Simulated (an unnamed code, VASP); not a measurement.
## Two plane-wave programs on NaCl

```
Na Cl
1.0
     0.00000    2.77467    2.81671
     2.77467    0.00000    2.81671
     2.77467    2.77467    0.00000
Na Cl
1 1
Direct
  0.00000 0.00000 0.00000
  0.50000 0.50000 0.50000
```

Change from the starting cell: epitaxial_xy strain -1.0%.

Alike in both runs: task single point; functional PBE; k mesh 8 × 8 × 8; occupations fermi-dirac, width 0.02 eV; no spin polarisation.

```csv
,VASP,unnamed code
version,VASP 6.6.1,unnamed code
potentials or method,"VASP PAW PBE potentials, release 64 (Na_pv, Cl)","plane waves, PAW"
plane-wave cutoff (eV),520,420
valence electrons in the cell,14,16
```

```csv
,VASP,unnamed code,unnamed code less VASP
gap on the k mesh at the Fermi level (eV),5.23,5.23,0.000
pressure (GPa),1.7,1.7,+0.02
"traceless stress, the component that is largest in VASP (GPa)",-0.50,-0.49,+0.003
```

VASP's potentials hold 14 valence electrons a cell and the unnamed code's 16, so a difference there can come from the potentials and not from the codes.

Cost of the runs:

|  | VASP | unnamed code |
| --- | --- | --- |
| wall time | not given | 1.2 s |
| run on | 1 core | 2 threads |
| processor | AMD EPYC 9R45 (Zen 5) | AMD EPYC 7R13 (Zen 3) |
| launch command | `mpirun -np 1 vasp_std > vasp.out` | `dft run input.yaml --threads 2 --pin off --max-ram 29491MiB --backend cpu --events-out ev --progress --plain --runs-dir out` |

Each run was timed once on a host shared with other jobs, which can slow it. A time includes anything else that the run computed. The unnamed code was a development build. These times show the scale of the cost.
